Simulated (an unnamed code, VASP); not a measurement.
One calculation of BN, two programs

Contents of INCAR:

```
PREC = Accurate
ENCUT = 520
EDIFF = 1E-7
ISMEAR = 0
SIGMA = 0.05
LREAL = F
LASPH = T
NELM = 60
ALGO = Normal
ISIF = 2
LWAVE = F
LCHARG = F
IBRION = 2
NSW = 50
EDIFFG = -0.01
```

File KPOINTS:

```
regular mesh
0
Gamma
  12 12 4
```

POSCAR

```
BN
1.0
    2.6707478959      0.0000000000      0.0000000000
   -1.3353739480      2.1549757989      0.0000000000
    0.0000000000      0.0000000000      6.0191680927
B N
2 2
Direct
    0.3333333333      0.6666666667      0.2500000000
    0.6666666667      0.3333333333      0.7500000000
    0.3333333333      0.6666666667      0.7500000000
    0.6666666667      0.3333333333      0.2500000000
```

Input for the unnamed code:

```yaml
crystal:
  lattice:
    - [2.6707478959, 0.0, 0.0]
    - [-1.335373948, 2.1549757989, 0.0]
    - [0.0, 0.0, 6.0191680927]
  atoms:
    - { symbol: B, position: [0.3333333333, 0.6666666667, 0.25] }
    - { symbol: B, position: [0.6666666667, 0.3333333333, 0.75] }
    - { symbol: "N", position: [0.3333333333, 0.6666666667, 0.75] }
    - { symbol: "N", position: [0.6666666667, 0.3333333333, 0.25] }
basis:
  ecutwfc: 520.0
kpoints:
  mp_grid: { grid: [12, 12, 4] }
hamiltonian:
  xc: lda
  pseudopotentials: { kind: paw, paw: { folder: soft_1 } }
scf:
  occupations: { method: gaussian, width: 0.05 }
output:
  forces: true
  stress: true
  eigenvalues: true
  write_density: true
  write_potential: true
  elf: true
  volumetric_format: npy
relax:
  adjacent_minimum: "off"
  f_tol: 0.01
  max_steps: 30
```

Change from the starting cell: normal strain along x +0.0733, normal strain along z -0.0733.

Alike in both runs: task relaxation of the atoms; functional LDA; k mesh 12 × 12 × 4; occupations gaussian, width 0.05 eV; no spin polarisation.

```csv
,VASP,unnamed code
version,VASP 6.6.1,unnamed code
potentials or method,"VASP PAW LDA potentials, release 64 (B, N)","scalar-relativistic, plane waves, PAW"
plane-wave cutoff (eV),520,520
valence electrons in the cell,16,16
```

The unnamed code gave:

- gap on the k mesh at the Fermi level, each at its own relaxed structure (eV): 3.58

Problem. Estimate VASP's values.

Solution. gap on the k mesh at the Fermi level, each at its own relaxed structure (eV): 3.56.

The unnamed code warns that its potentials were made for another functional, while VASP's fit it. LDA's correlation is that of Perdew and Zunger in VASP and of Perdew and Wang (1992) in the unnamed code. The unnamed code's warnings: stress scf threshold loose.

How long it took:

- unnamed code: 11 s of wall time on 1 thread of an Intel Xeon 6975P-C (Granite Rapids), started by `dft run input.yaml --threads 1 --pin off --max-ram 2048MiB --backend cpu --events-out ev --progress --plain --runs-dir out`.

Each run was timed once on a host shared with other jobs, which can slow it. The unnamed code's time covers its whole relaxation, of 5 steps. The unnamed code was a development build. These times show the scale of the cost.
